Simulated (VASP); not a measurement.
SnTe (zincblende type):

```
Sn Te
1.0
     0.00000    3.10723    3.10723
     3.10723    0.00000    3.10723
     3.10723    3.10723    0.00000
Sn Te
1 1
Direct
  0.00000 0.00000 0.00000
  0.25000 0.25000 0.25000
```

* Program: VASP 6.6.1
* Task: relaxation of cell and atoms
* Functional: PBE
* Potentials or basis: VASP PAW PBE potentials, release 64 (Sn_d, Te)
* Cutoff: 600 eV
* k mesh: 12 × 12 × 12
* Occupations: fermi-dirac, width 0.08 eV
* Spin: no spin polarisation

At the start: pressure 24.6 GPa; volume 30.00 Å³/atom.

Problem. Where does the relaxation end?

Solution. Over 21 steps the energy falls by 899.7 meV/atom and the volume is 46.93 Å³/atom (+56.4 %); space group F-43m (No. 216, to 0.1 Å) before and after.

The path:
```
step  energy change (eV)  largest force (eV/Å)  pressure (GPa)  volume (Å³)
   1              0.0000                0.0000           24.63        60.00
   2             -1.6434                0.0000           -2.80       109.62
   3             -1.7969                0.0000            0.46        92.14
   4             -1.7993                0.0000           -0.08        94.17
   5             -1.7992                0.0000            0.13        93.38
   6             -1.7992                0.0000            0.12        93.39
   7             -1.7992                0.0000            0.12        93.40
   8             -1.7992                0.0000            0.12        93.40
   9             -1.7992                0.0000            0.12        93.40
  10             -1.7992                0.0000            0.12        93.40
  11             -1.7992                0.0000            0.12        93.40
  12             -1.7992                0.0000            0.12        93.40
  13             -1.7992                0.0000            0.13        93.40
  14             -1.7992                0.0000            0.12        93.41
  15             -1.7992                0.0000            0.12        93.42
  16             -1.7992                0.0000            0.11        93.44
  17             -1.7992                0.0000            0.10        93.48
  18             -1.7993                0.0000            0.08        93.55
  19             -1.7993                0.0000            0.04        93.70
  20             -1.7993                0.0000           -0.03        94.00
  21             -1.7993                0.0000            0.00        93.87
```

Final structure:
```xyz
2
Lattice="0.0000 3.6072 3.6072 3.6072 0.0000 3.6072 3.6072 3.6072 0.0000" Properties=species:S:1:pos:R:3 pbc="T T T"
Sn    0.0000    0.0000    0.0000
Te    1.8036    1.8036    1.8036
```

Caveat: the volume moved by over 15 % at a fixed basis, so the end points are rough.

The PBE cell relaxation behind this (2 atoms in its input) took 9.2 min of wall time on one MPI rank of Intel Xeon Platinum 8259CL (Skylake/Cascade Lake). The command was `mpirun -np 1 vasp_std > vasp.out`. The host was shared, so the time is rough.
